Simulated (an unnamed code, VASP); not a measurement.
# One calculation of Si, two programs

The input INCAR:

```
SYSTEM = Si
PREC = Accurate
ENCUT = 500
EDIFF = 1E-7
ISMEAR = 0
SIGMA = 0.1
LREAL = .False.
LASPH = .True.
NELM = 120
ALGO = Normal
ISIF = 3
LWAVE = .False.
LCHARG = .False.
GGA = PS
IBRION = 2
NSW = 80
EDIFFG = -0.05
GGA_COMPAT = .False.
NELMIN = 4
```

Contents of KPOINTS:

```
Automatic mesh
0
Gamma
  10 10 10
  0 0 0
```

Contents of POSCAR:

```
Si
1.0
   -1.2548741841      1.2548741841      1.2548741841
    1.2548741841     -1.2548741841      1.2548741841
    1.2548741841      1.2548741841     -1.2548741841
Si
1
Direct
    0.0000000000      0.0000000000      0.0000000000
```

Input for the unnamed code:

```yaml
crystal:
  lattice:
    - [-1.254874184, 1.254874184, 1.254874184]
    - [1.254874184, -1.254874184, 1.254874184]
    - [1.254874184, 1.254874184, -1.254874184]
  atoms:
    - { symbol: Si, position: [0.0, 0.0, 0.0] }
basis:
  ecutwfc: 420
kpoints:
  mp_grid: { grid: [10, 10, 10] }
hamiltonian:
  xc: pbesol
scf:
  occupations: { method: gaussian, width: 0.1 }
output:
  forces: true
  stress: true
  eigenvalues: true
relax:
  adjacent_minimum: "off"
  f_tol: 0.05
  max_steps: 60
  cell: { stress_tol: 0.5 }
```

Alike in both runs: task relaxation of cell and atoms; functional PBEsol; k mesh 10 × 10 × 10; occupations gaussian, width 0.1 eV; no spin polarisation.

|  | VASP | unnamed code |
| --- | --- | --- |
| version | VASP 6.6.1 | unnamed code |
| potentials or method | VASP PAW PBE potentials, release 64 (Si), cutoff 500 eV | scalar-relativistic, plane waves, PAW |
| valence electrons in the cell | 4 | 4 |

|  | VASP | unnamed code | unnamed code less VASP |
| --- | --- | --- | --- |
| gap on the k mesh at the Fermi level, each at its own relaxed structure (eV) | none | none | - |
| relaxed volume (Å³/atom) | 14.23 | 14.23 | +0.003 |
| relaxed cell length with the largest relative difference (Å) | 2.644 | 2.644 | +0.0002 |

VASP's potentials were made for PBE, not for PBEsol. A gap of «none» marks a metal or a gap that the smearing closes.

Noted on VASP's run: the volume moved by over 15 %.

Cost of the runs:

- unnamed code: 2.8 s of wall time on 1 thread of an Arm Neoverse V2, started by `dft run input.yaml --threads 1 --pin off --max-ram 2560MiB --backend cpu --events-out ev --progress --plain --runs-dir out`.

Each time is that of a single run on a host shared with other jobs, which can slow it. The unnamed code's time covers its whole relaxation, of 9 steps. The unnamed code was a development build.
